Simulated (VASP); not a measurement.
Write the native input for VASP 6.6.1 that does the following.

- Task: single point
- Functional: PBEsol
- Potentials or basis: VASP PAW PBE potentials, release 64 (Cr_pv)
- Cutoff: 520 eV
- k mesh: 24 × 24 × 24
- Occupations: gaussian, width 0.15 eV
- Spin: no spin polarisation
- Dipole correction: no
- Further INCAR settings: ALGO = Normal; EDIFF = 1e-06; NBANDS = 12

The structure of Cr lies in POSCAR:

```
Cr
1.0
   -1.3698525000      1.3698525000      1.4059012500
    1.3698525000     -1.3698525000      1.4059012500
    1.3698525000      1.3698525000     -1.4059012500
Cr
1
Direct
    0.0000000000      0.0000000000      0.0000000000
```

This cell differs from its parent crystal: strain -0.050 along x and y, -0.025 along z.

The input as run:

INCAR

```
SYSTEM = Cr
PREC     = Accurate       ! precision mode
ENCUT    = 520            ! plane-wave cutoff, eV
EDIFF    = 1E-6           ! SCF threshold, eV
ISMEAR   = 0              ! smearing method
SIGMA    = 0.15           ! smearing width, eV
LREAL    = .False.        ! projectors in reciprocal space
LASPH    = .True.         ! aspherical terms in the spheres
NELM     = 100            ! most SCF steps
ALGO     = Normal         ! electronic algorithm
ISIF     = 2              ! what is computed and relaxed
LWAVE    = .False.        ! write WAVECAR
LCHARG   = .False.        ! write CHGCAR
GGA      = PS             ! functional
NBANDS   = 12             ! bands
```

KPOINTS

```
regular mesh
0
Gamma
  24 24 24
  0 0 0
```

Potentials or basis: VASP PAW PBE potentials, release 64 (Cr_pv).

Launch:

```sh
$ cat potpaw_PBE.64/Cr_pv/POTCAR > POTCAR
$ mpirun -np 1 vasp_std > vasp.out
```

Results of the run:

* Pressure: 16.8 GPa
* Band gap on the k mesh: zero (band 6 reaches 14.93 eV, above the bottom of band 7 at 11.28 eV)

Caveat: the cell differs from its parent crystal (strain -0.050 along x and y, -0.025 along z); the PAW data sets were made with another functional, which shifts forces and pressure a little; the run has no spin polarisation.

Run time: 60 s on 1 thread of Intel(R) Xeon(R) Platinum 8488C (Sapphire Rapids), with other jobs on the host, peak memory 0.21 GiB.
